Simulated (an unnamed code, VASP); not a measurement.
## P5C: VASP beside the unnamed code

```
CELL_PARAMETERS angstrom
4.54262 0.00000 0.00000
-2.27131 3.93402 0.00000
0.00000 0.00000 4.67467
ATOMIC_POSITIONS crystal
P 0.00000 0.71656 0.00000
P 0.71656 0.00000 0.00000
P 0.28344 0.28344 0.00000
P 0.66667 0.33333 0.50000
P 0.33333 0.66667 0.50000
C 0.00000 0.00000 0.50000
```

Change from the starting cell: species swapped into the LiMg5 type (P-62m, No. 189).

Alike in both runs: task single point; functional PBE; k mesh 6 × 6 × 4; occupations gaussian, width 0.1 eV; collinear spin.

|  | VASP | unnamed code |
| --- | --- | --- |
| version | VASP 6.6.1 | unnamed code |
| potentials or method | VASP PAW PBE potentials, release 64 (P, C) | scalar-relativistic, plane waves, PAW |
| plane-wave cutoff (eV) | 520 | 420 |
| valence electrons in the cell | 29 | 29 |

The unnamed code gave:

| Property | Result |
| --- | --- |
| gap on the k mesh at the Fermi level (eV) | none |
| pressure (GPa) | 0.1 |
| traceless stress, the component that is largest in VASP (GPa) | 0.02 |
| rms of the force components (eV/Å) | 0.009 |
| net moment per atom (μB) | 0.00 |

Problem. Which values does VASP return?

Solution. gap on the k mesh at the Fermi level (eV): none; pressure (GPa): -0.1; traceless stress, the component that is largest in VASP (GPa): 0.14; rms of the force components (eV/Å): 0.036; net moment per atom (μB): 0.00.

Atom by atom the forces differ by 0.027 eV/Å (rms over components). A gap of «none» marks a metal or a gap that the smearing closes. With one functional, cell and mesh, what is left measures potentials, basis and numerics. The unnamed code's warnings: seeded moment not kept.

Time and hardware:

|  | VASP | unnamed code |
| --- | --- | --- |
| wall time | not given | 15 s |
| run on | 1 core | 1 thread |
| processor | Intel Xeon 8259CL | Arm Neoverse V1 |
| launch command | `mpirun -np 1 vasp_std > vasp.out` | `dft run input.yaml --threads 1 --pin off --max-ram 2560MiB --backend cpu --events-out ev --progress --plain --runs-dir out` |

Each time is that of a single run on a host shared with other jobs, which can slow it. A time includes anything else that the run computed. The unnamed code was a development build. These times show the scale of the cost.
